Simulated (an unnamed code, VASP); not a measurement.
**One calculation of CsEu, two programs**

The input INCAR:

```
SYSTEM = CsEu
  ALGO = Normal
  EDIFF = 1E-6
  ENCUT = 520
  GGA = PE
  ISIF = 2
  ISMEAR = -1
  ISPIN = 2
  LASPH = .True.
  LCHARG = .True.
  LELF = .True.
  LMAXMIX = 6
  LORBIT = 11
  LREAL = .False.
  LVHAR = .True.
  LWAVE = .False.
  MAGMOM = 0 9.1
  NBANDS = 24
  NELM = 150
  PREC = Accurate
  SIGMA = 0.1
```

File KPOINTS:

```
k-points
0
Gamma
  8 8 4
  0 0 0
```

POSCAR

```
CsEu
1.0
    4.3103501184      0.0000000000      0.0000000000
   -2.1551750592      3.7328725732      0.0000000000
    0.0000000000      0.0000000000      7.7322482157
Cs Eu
1 1
Direct
    0.0000000000      0.0000000000      0.5000000000
    0.6666666667      0.3333333333      0.0000000000
```

Input for the unnamed code:

```yaml
crystal:
  lattice:
    - [4.310350118421065, 0.0, 0.0]
    - [-2.1551750592105323, 3.732872573190131, 0.0]
    - [0.0, 0.0, 7.732248215723568]
  atoms:
    - { symbol: Cs, position: [0.0, 0.0, 0.5] }
    - { symbol: Eu, position: [0.6666666666666666, 0.3333333333333333, 0.0], spin: 9.1 }
basis:
  ecutwfc: 500.0
kpoints:
  mp_grid:
    grid: [8, 8, 4]
hamiltonian:
  xc: pbe
magnetization:
  spin_polarized: true
scf:
  occupations:
    method: fermi_dirac
    width: 0.1
```

Alike in both runs: task single point; functional PBE; k mesh 8 × 8 × 4; occupations fermi-dirac, width 0.1 eV; collinear spin.

|  | VASP | unnamed code |
| --- | --- | --- |
| version | VASP 6.6.1 | unnamed code |
| potentials or method | VASP PAW PBE potentials, release 64 (Cs_sv, Eu), cutoff 520 eV | plane waves, PAW |
| valence electrons in the cell | 26 | 26 |

VASP gave:

| Item | Value |
| --- | --- |
| net moment per atom (μB) | 3.86 |
| size of the moment on the site where the two differ most (μB) | 6.75 |

Q: What did the unnamed code give for the same quantities?

A: net moment per atom (μB): 3.86; size of the moment on the site where the two differ most (μB): 7.21.

Site moments also hang on the region over which each program counts them. The unnamed code's warnings: given moment on shells.

Neither program's run includes spin-orbit coupling.
